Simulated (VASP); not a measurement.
# AlAs (F-43m) in VASP: single point with HF

Aim: the single point of AlAs with HF.

All numbers are computed with VASP 6.6.1; they aren't measurements. Logs are shortened: lines on timing, memory, paths and dates and some standing lists are left out, and cuts for length are marked.

## Step 1: The cell of the first run

It takes space group F-43m (No. 216, cubic). The conventional cell has a = 5.661 Å, b = 5.661 Å, c = 5.661 Å, α = 90.00°, β = 90.00°, γ = 90.00°. As (site symmetry -43m) has 4 Al at 2.45 Å within 3.2 Å. Within 3.2 Å of Al (site symmetry -43m) lie 4 As at 2.45 Å.

## Step 2: Single point, HF

POSCAR reads:

```
AlAs
1.0
    0.0000000000      2.8304000000      2.8304000000
    2.8304000000      0.0000000000      2.8304000000
    2.8304000000      2.8304000000      0.0000000000
As Al
1 1
Direct
    0.7500000000      0.7500000000      0.7500000000
    0.0000000000      0.0000000000      0.0000000000
```

INCAR.step1 reads:

```
PREC = Accurate
ENCUT = 400
EDIFF = 1E-5
ISMEAR = -1
SIGMA = 0.05
LREAL = False
LASPH = True
NELM = 120
ALGO = Normal
ISIF = 2
LWAVE = True
NBANDS = 16
GGA = PE
GGA_COMPAT = False
```

INCAR.step2 reads:

```
PREC = Accurate
ENCUT = 400
EDIFF = 1E-6
ISMEAR = -1
SIGMA = 0.05
LREAL = False
LASPH = True
NELM = 120
ALGO = Normal
ISIF = 2
LWAVE = False
LCHARG = True
GGA = PE
LHFCALC = True
AEXX = 1.0
ALDAC = 0.0
AGGAC = 0.0
PRECFOCK = Normal
LELF = True
LVHAR = True
NBANDS = 16
ISTART = 1
GGA_COMPAT = False
```

KPOINTS reads:

```
Automatic mesh
0
Gamma
  4 4 4
```

Potentials or basis: VASP PAW PBE potentials, release 64 (As_d, Al).

Launch:

```sh
> cat potpaw_PBE.64/As_d/POTCAR potpaw_PBE.64/Al/POTCAR > POTCAR
> cp INCAR.step1 INCAR
> mpirun -np 1 vasp_std > vasp.out
> cp INCAR.step2 INCAR
> mpirun -np 1 vasp_std > vasp.out
```

OUTCAR:

```text
PREC = Accurate
   ENCUT = 400
   EDIFF = 1E-6
   ISMEAR = -1
   LREAL = False
   LASPH = True
   NELM = 120
   ISIF = 2
   GGA = PE
   LHFCALC = True
   AEXX = 1.0
   PRECFOCK = Normal
   ISTART = 1

 ion  position               nearest neighbor table
   1  0.750  0.750  0.750-   2 2.45   2 2.45   2 2.45   2 2.45
   2  0.000  0.000  0.000-   1 2.45   1 2.45   1 2.45   1 2.45

  LATTYP: Found a face centered cubic cell.
 ALAT       =     5.6608000000

  Lattice vectors:

 A1 = (   0.0000000000,   2.8304000000,   2.8304000000)
 A2 = (   2.8304000000,   0.0000000000,   2.8304000000)
 A3 = (   2.8304000000,   2.8304000000,   0.0000000000)

Analysis of symmetry for initial positions (statically):
=====================================================================
 Subroutine PRICEL returns:
 Original cell was already a primitive cell.

 Routine SETGRP: Setting up the symmetry group for a
 face centered cubic supercell.

 Subroutine GETGRP returns: Found 24 space group operations
 (whereof 24 operations were pure point group operations)
 out of a pool of 48 trial point group operations.

The static configuration has the point symmetry T_d .

Analysis of symmetry for dynamics (positions and initial velocities):
=====================================================================
 Subroutine PRICEL returns:
 Original cell was already a primitive cell.

 Routine SETGRP: Setting up the symmetry group for a
 face centered cubic supercell.

 Subroutine GETGRP returns: Found 24 space group operations
 (whereof 24 operations were pure point group operations)
 out of a pool of 48 trial point group operations.

The dynamic configuration has the point symmetry T_d .

 Subroutine INISYM returns: Found 24 space group operations
 (whereof 24 operations are pure point group operations),
 and found     1 'primitive' translations

----------------------------------------------------------------------------------------

                                     Primitive cell

  volume of cell :      45.3496

  direct lattice vectors                    reciprocal lattice vectors
     0.000000000  2.830400000  2.830400000    -0.176653477  0.176653477  0.176653477
     2.830400000  0.000000000  2.830400000     0.176653477 -0.176653477  0.176653477
     2.830400000  2.830400000  0.000000000     0.176653477  0.176653477 -0.176653477

  length of vectors
     4.002790067  4.002790067  4.002790067     0.305972797  0.305972797  0.305972797

  position of ions in fractional coordinates (direct lattice)
     0.750000000  0.750000000  0.750000000
     0.000000000  0.000000000  0.000000000

  ion indices of the primitive-cell ions
   primitive index   ion index
                 1           1
                 2           2

----------------------------------------------------------------------------------------

 KPOINTS: Automatic mesh

Automatic generation of k-mesh.
 Grid dimensions read from file:
 generate k-points for:    4    4    4

 Generating k-lattice:

  Cartesian coordinates                     Fractional coordinates (reciprocal lattice)
    -0.044163369  0.044163369  0.044163369     0.250000000  0.000000000  0.000000000
     0.044163369 -0.044163369  0.044163369     0.000000000  0.250000000  0.000000000
     0.044163369  0.044163369 -0.044163369     0.000000000  0.000000000  0.250000000

  Length of vectors
     0.076493199  0.076493199  0.076493199

  Shift w.r.t. Gamma in fractional coordinates (k-lattice)
     0.000000000  0.000000000  0.000000000

 Subroutine IBZKPT returns following result:
 ===========================================

 Found      8 irreducible k-points:

 Following reciprocal coordinates:
            Coordinates               Weight
  0.000000  0.000000  0.000000      1.000000
  0.250000  0.000000  0.000000      8.000000
  0.500000  0.000000  0.000000      4.000000
  0.250000  0.250000  0.000000      6.000000
  0.500000  0.250000  0.000000     24.000000
 -0.250000  0.250000  0.000000     12.000000
  0.500000  0.500000  0.000000      3.000000
 -0.250000  0.500000  0.250000      6.000000
   k-points           NKPTS =      8   k-points in BZ     NKDIM =     64   number of bands    NBANDS=     16
   number of dos      NEDOS =    301   number of ions     NIONS =      2
   total plane-waves  NPLWV =  21952
   dimension x,y,z NGX =    28 NGY =   28 NGZ =   28
   dimension x,y,z NGXF=    56 NGYF=   56 NGZF=   56
   ions per type =               1   1
   NGX,Y,Z   is equivalent  to a cutoff of  11.63, 11.63, 11.63 a.u.
   NGXF,Y,Z  is equivalent  to a cutoff of  23.26, 23.26, 23.26 a.u.
 SYSTEM =  unknown system
   PREC   = accura    normal or accurate (medium, high low for compatibility)
   ISTART =      1    job   : 0-new  1-cont  2-samecut
   ICHARG =      0    charge: 1-file 2-atom 10-const
   ISPIN  =      1    spin polarized calculation?
   LNONCOLLINEAR =      F non collinear calculations
   LSORBIT =      F    spin-orbit coupling
   LASPH  =      T    aspherical Exc in radial PAW
   ENCUT  =  400.0 eV  29.40 Ry    5.42 a.u.   6.53  6.53  6.53*2*pi/ulx,y,z
   NELM   =    120;   NELMIN=  2; NELMDL=  0     # of ELM steps
   EDIFF  = 0.1E-05   stopping-criterion for ELM
   LREAL  =      F    real-space projection
   EDIFFG = 0.1E-04   stopping-criterion for IOM
   NSW    =      0    number of steps for IOM
   IBRION =     -1    ionic relax: 0-MD 1-quasi-New 2-CG
   NFREE  =      0    steps in history (QN), initial steepest desc. (CG)
   ISIF   =      2    stress and relaxation
   ISYM   =      3    0-nonsym 1-usesym 2-fastsym
   POTIM  = 0.5000    time-step for ionic-motion
   TEBEG  =    0.0;   TEEND  =   0.0 temperature during run
   PSTRESS=    0.0 pullay stress
   NELECT =      18.0000    total number of electrons
   NUPDOWN=      -1.0000    fix difference up-down
   EMIN   =  10.00;   EMAX   =-10.00  energy-range for DOS
   EFERMI =   0.00;   METHOD = LEGACY
   ISMEAR =    -1;   SIGMA  =   0.05  broadening in eV -4-tet -1-fermi 0-gaus
   EFERMI_NEDOS =   21; number of points for ismear=-14 and -15
   IALGO  =     38    algorithm
   IMIX   =      1    mixing-type and parameters
     AMIX     =   0.40;   BMIX     =  1.00
     AMIX_MAG =   1.60;   BMIX_MAG =  1.00
  volume/ion in A,a.u.               =      22.67       153.02
  Fermi-wavevector in a.u.,A,eV,Ry     =   1.203117  2.273561 19.694303  1.447490
  Thomas-Fermi vector in A             =   2.338879
   LORBIT       =      0    0 simple, 1 ext, 2 COOP (PROOUT), +10 PAW based schemes
   GGA     = PE    functional components
   LHFCALC =     T    Hartree Fock is set to
   PRECFOCK=normal    Normal, Fast or Accurate (Low or Medium for compatibility)
   ENCUT4O =  -1.0   cutoff for four orbital integrals eV
   NKREDX  =     1    reduce k-point grid by
   NKREDY  =     1    reduce k-point grid by
   NKREDZ  =     1    reduce k-point grid by
   AEXX    =    1.0000 exact exchange contribution
   HFSCREEN=    0.0000 screening length (either q_TF or 0.3 A-1)
   HFSCREENC=   0.0000 screening length for correlation (either q_TF or 0.3 A-1)
   ENCUTFOCK=  -1.0 apply spherical cutoff to Coloumb kernel
   IVDW    =     0    specifies the selected vdW correction
   LEPSILON=     F    determine dielectric tensor
   LRPA    =     F    only Hartree local field effects (RPA)
 non-spin polarized calculation
  energy-cutoff  :      400.00
  volume of cell :       45.35
 maximum number of plane-waves:       869
 NGX is ok and might be reduce to    28
  NGX = 20; NGY = 20; NGZ = 20

 number of electron      17.9999999 magnetization

 Free energy of the ion-electron system (eV)
  ---------------------------------------------------
  ext. energy  EPLUGINS =         0.00000000
  ---------------------------------------------------
  free energy    TOTEN  =       -18.81356034 eV

  energy without entropy =      -18.81356034  energy(sigma->0) =      -18.81356034

 E-fermi :   2.2257     XC(G=0):   0.0000

 val. band max:        0.9728305819   @ k =   0.0000   0.0000   0.0000
 cond. band min:       8.2528711665   @ k =   0.0000   0.0000   0.0000
 fundamental gap:      7.2800405846
 Fermi energy:         2.2256650352

 k-point     1 :       0.0000    0.0000    0.0000
  band No.  band energies     occupation
      1     -47.0789      2.00000
      2     -47.0789      2.00000
      3     -47.0789      2.00000
      4     -47.0664      2.00000
      5     -47.0664      2.00000
      6     -15.9183      2.00000
      7       0.9728      2.00000
      8       0.9728      2.00000
      9       0.9728      2.00000
     10       8.2529      0.00000
     11      12.2436      0.00000
     12      12.2436      0.00000
     13      12.2436      0.00000
     14      14.3768      0.00000
     15      17.7826      0.00000
     16      17.7826      0.00000

 k-point     2 :       0.2500    0.0000    0.0000
  band No.  band energies     occupation
      1     -47.0786      2.00000
      2     -47.0786      2.00000
      3     -47.0786      2.00000
      4     -47.0662      2.00000
      5     -47.0662      2.00000
      6     -15.0469      2.00000
      7      -3.7284      2.00000
      8       0.3813      2.00000
      9       0.3813      2.00000
     10       8.9366      0.00000
     11      12.9990      0.00000
     12      12.9990      0.00000
     13      13.9246      0.00000
     14      16.5333      0.00000
     15      16.8198      0.00000
     16      16.8198      0.00000

 k-point     3 :       0.5000    0.0000    0.0000
  band No.  band energies     occupation
      1     -47.0783      2.00000
      2     -47.0783      2.00000
      3     -47.0783      2.00000
      4     -47.0660      2.00000
      5     -47.0660      2.00000
      6     -13.7111      2.00000
      7      -7.1689      2.00000
      8      -0.1050      2.00000
      9      -0.1050      2.00000
     10       8.2538      0.00000
     11      12.6014      0.00000
     12      12.6014      0.00000
     13      15.7255      0.00000
     14      16.8929      0.00000
     15      21.0293      0.00000
     16      21.0996      0.00000

 k-point     4 :       0.2500    0.2500    0.0000
  band No.  band energies     occupation
      1     -47.0789      2.00000
      2     -47.0783      2.00000
      3     -47.0783      2.00000
      4     -47.0662      2.00000
      5     -47.0661      2.00000
      6     -14.7381      2.00000
      7      -3.6334      2.00000
      8      -0.7212      2.00000
      9      -0.7212      2.00000
     10       9.1681      0.00000
     11      10.9313      0.00000
     12      14.8997      0.00000
     13      15.4440      0.00000
     14      15.4440      0.00000
     15      18.0077      0.00000
     16      19.1336      0.00000

 k-point     5 :       0.5000    0.2500    0.0000
  band No.  band energies     occupation
      1     -47.0787      2.00000
      2     -47.0780      2.00000
      3     -47.0779      2.00000
      4     -47.0660      2.00000
      5     -47.0659      2.00000
      6     -13.3251      2.00000
      7      -6.6171      2.00000
      8      -2.5348      2.00000
      9      -1.1183      2.00000
     10       9.3341      0.00000
     11      12.2515      0.00000
     12      14.3497      0.00000
     13      15.4458      0.00000
     14      17.9081      0.00000
     15      19.6215      0.00000
     16      20.8858      0.00000

 k-point     6 :      -0.2500    0.2500    0.0000
  band No.  band energies     occupation
      1     -47.0785      2.00000
      2     -47.0783      2.00000
      3     -47.0781      2.00000
      4     -47.0660      2.00000
      5     -47.0660      2.00000
      6     -13.8473      2.00000
      7      -5.7533      2.00000
      8      -2.7236      2.00000
      9      -0.1518      2.00000
     10      10.1430      0.00000
     11      13.3163      0.00000
     12      13.8987      0.00000
     13      14.3414      0.00000
     14      15.9352      0.00000
     15      18.2188      0.00000
     16      19.7093      0.00000

 k-point     7 :       0.5000    0.5000    0.0000
  band No.  band energies     occupation
      1     -47.0790      2.00000
      2     -47.0776      2.00000
      3     -47.0776      2.00000
      4     -47.0660      2.00000
      5     -47.0659      2.00000
      6     -12.7472      2.00000
      7      -7.3930      2.00000
      8      -1.9034      2.00000
      9      -1.9034      2.00000
     10       8.3877      0.00000
     11       8.5633      0.00000
     12      16.9321      0.00000
     13      20.0430      0.00000
     14      20.0430      0.00000
     15      22.0423      0.00000
     16      22.0988      0.00000

 k-point     8 :      -0.2500    0.5000    0.2500
  band No.  band energies     occupation
      1     -47.0786      2.00000
      2     -47.0781      2.00000
      3     -47.0776      2.00000
      4     -47.0659      2.00000
      5     -47.0658      2.00000
      6     -12.7054      2.00000
      7      -7.0134      2.00000
      8      -3.1343      2.00000
      9      -2.5138      2.00000
     10      11.7971      0.00000
     11      12.0019      0.00000
     12      13.8932      0.00000
     13      14.2088      0.00000
     14      18.4957      0.00000
     15      20.2927      0.00000
     16      22.0624      0.00000

------------------------ aborting loop because EDIFF is reached ----------------------------------------

  FORCE on cell =-STRESS in cart. coord.  units (eV):
  Direction    XX          YY          ZZ          XY          YZ          ZX
  --------------------------------------------------------------------------------------
  -------------------------------------------------------------------------------------
  Total        1.1306073      1.1306073      1.1306073      0.0000000      0.0000000     -0.0000000
  in kB       39.9437571     39.9437571     39.9437571      0.0000000      0.0000000     -0.0000000
  external PRESSURE =      39.9437571 kB  Pullay stress =       0.0000000 kB

 VOLUME and BASIS-vectors are now :
 -----------------------------------------------------------------------------
  energy-cutoff  :      400.00
  volume of cell :       45.35
      direct lattice vectors                 reciprocal lattice vectors
     0.000000000  2.830400000  2.830400000    -0.176653477  0.176653477  0.176653477
     2.830400000  0.000000000  2.830400000     0.176653477 -0.176653477  0.176653477
     2.830400000  2.830400000  0.000000000     0.176653477  0.176653477 -0.176653477

 POSITION                                       TOTAL-FORCE (eV/Angst)
 -----------------------------------------------------------------------------------
      4.24560      4.24560      4.24560         0.000000      0.000000      0.000000
      0.00000      0.00000      0.00000        -0.000000     -0.000000     -0.000000
 -----------------------------------------------------------------------------------
    total drift:                                0.000021      0.000067      0.000050

  FREE ENERGIE OF THE ION-ELECTRON SYSTEM (eV)
  ---------------------------------------------------
  free  energy   TOTEN  =       -18.8135603373 eV

  energy  without entropy=      -18.8135603373  energy(sigma->0) =      -18.81356034
```

Wall time 4.3 min (1 thread of Intel Xeon Platinum 8488C (Sapphire Rapids), shared host); peak memory 0.16 GiB.

Results:

| Property | Result |
| --- | --- |
| Free energy | -18.8136 eV |
| Pressure | 4.0 GPa |
| Band gap on the k mesh | 7.28 eV |

Levels at points of the mesh, in eV from the valence-band top:
| k point | band 7 | band 8 | band 9 | band 10 | band 11 | band 12 |
| --- | --- | --- | --- | --- | --- | --- |
| (0.00, 0.00, 0.00) | 0.00 | 0.00 | 0.00 | 7.28 | 11.27 | 11.27 |
| (0.50, 0.00, 0.00) | -8.14 | -1.08 | -1.08 | 7.28 | 11.63 | 11.63 |
| (0.50, 0.50, 0.00) | -8.37 | -2.88 | -2.88 | 7.41 | 7.59 | 15.96 |

Caveat: the k points lie up to 0.48 Å⁻¹ apart; the PAW data sets were made with another functional, which shifts forces and pressure a little.
